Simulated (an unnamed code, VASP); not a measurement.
**One calculation of SiO2, two programs**

File INCAR:

```
PREC = Accurate
ENCUT = 520
EDIFF = 1E-6
ISMEAR = 0
SIGMA = 0.05
LREAL = False
LASPH = True
NELM = 60
ALGO = Normal
ISIF = 2
LWAVE = False
LCHARG = False
GGA = CA
NBANDS = 25
```

The input KPOINTS:

```
regular mesh
0
Gamma
  6 6 10
```

Contents of POSCAR:

```
SiO2
1.0
    4.0065996114      0.0000000000      0.0000000000
    0.0000000000      4.0065996114      0.0000000000
    0.0000000000      0.0000000000      2.8623147624
Si O
2 4
Direct
    0.5000000000      0.5000000000      0.5000000000
    0.0000000000      0.0000000000      0.0000000000
    0.6944252994      0.6944252994      0.0000000000
    0.1944252994      0.8055747006      0.5000000000
    0.3055747006      0.3055747006      0.0000000000
    0.8055747006      0.1944252994      0.5000000000
```

Input for the unnamed code:

```yaml
crystal:
  lattice:
    - [4.0065996114, 0.0, 0.0]
    - [0.0, 4.0065996114, 0.0]
    - [0.0, 0.0, 2.8623147624]
  atoms:
    - { symbol: Si, position: [0.5, 0.5, 0.5] }
    - { symbol: Si, position: [0.0, 0.0, 0.0] }
    - { symbol: O, position: [0.6944252994, 0.6944252994, 0.0] }
    - { symbol: O, position: [0.1944252994, 0.8055747006, 0.5] }
    - { symbol: O, position: [0.3055747006, 0.3055747006, 0.0] }
    - { symbol: O, position: [0.8055747006, 0.1944252994, 0.5] }
basis:
  ecutwfc: 520.0
kpoints:
  mp_grid: { grid: [6, 6, 10] }
hamiltonian:
  xc: lda
  pseudopotentials: { kind: paw, paw: { folder: soft_1 } }
scf:
  occupations: { method: gaussian, width: 0.05 }
output:
  forces: true
  stress: true
  eigenvalues: true
```

Alike in both runs: task single point; functional LDA; k mesh 6 × 6 × 10; occupations gaussian, width 0.05 eV; no spin polarisation.

|  | VASP | unnamed code |
| --- | --- | --- |
| version | VASP 6.6.1 | unnamed code |
| potentials or method | VASP PAW LDA potentials, release 64 (Si, O), cutoff 520 eV | scalar-relativistic, plane waves, PAW |
| valence electrons in the cell | 32 | 32 |

|  | VASP | unnamed code | unnamed code less VASP |
| --- | --- | --- | --- |
| gap on the k mesh at the Fermi level (eV) | 5.11 | 5.15 | +0.045 |
| least direct gap on the mesh (eV) | 5.11 | 5.15 | +0.045 |
| pressure (GPa) | -1.1 | -2.2 | -1.03 |
| traceless stress, the component that is largest in VASP (GPa) | -30.58 | -30.68 | -0.104 |
| rms of the force components (eV/Å) | 0.240 | 0.246 | +0.0065 |

LDA's correlation is that of Perdew and Zunger in VASP and of Perdew and Wang (1992) in the unnamed code. Atom by atom the forces differ by 0.006 eV/Å (rms over components).

Run times:

|  | unnamed code | VASP |
| --- | --- | --- |
| wall time | 4.7 s | not given |
| run on | 2 threads | 1 core |
| processor | Arm Neoverse N1 | AMD EPYC 7R13 |
| launch command | `dft run input.yaml --threads 2 --pin off --max-ram 4096MiB --backend cpu --events-out ev --progress --plain --runs-dir out` | `mpirun -np 1 vasp_std > vasp.out` |

Each time is that of a single run on a host shared with other jobs, which can slow it. A time includes anything else that the run computed. The unnamed code was a development build. These times show the scale of the cost.
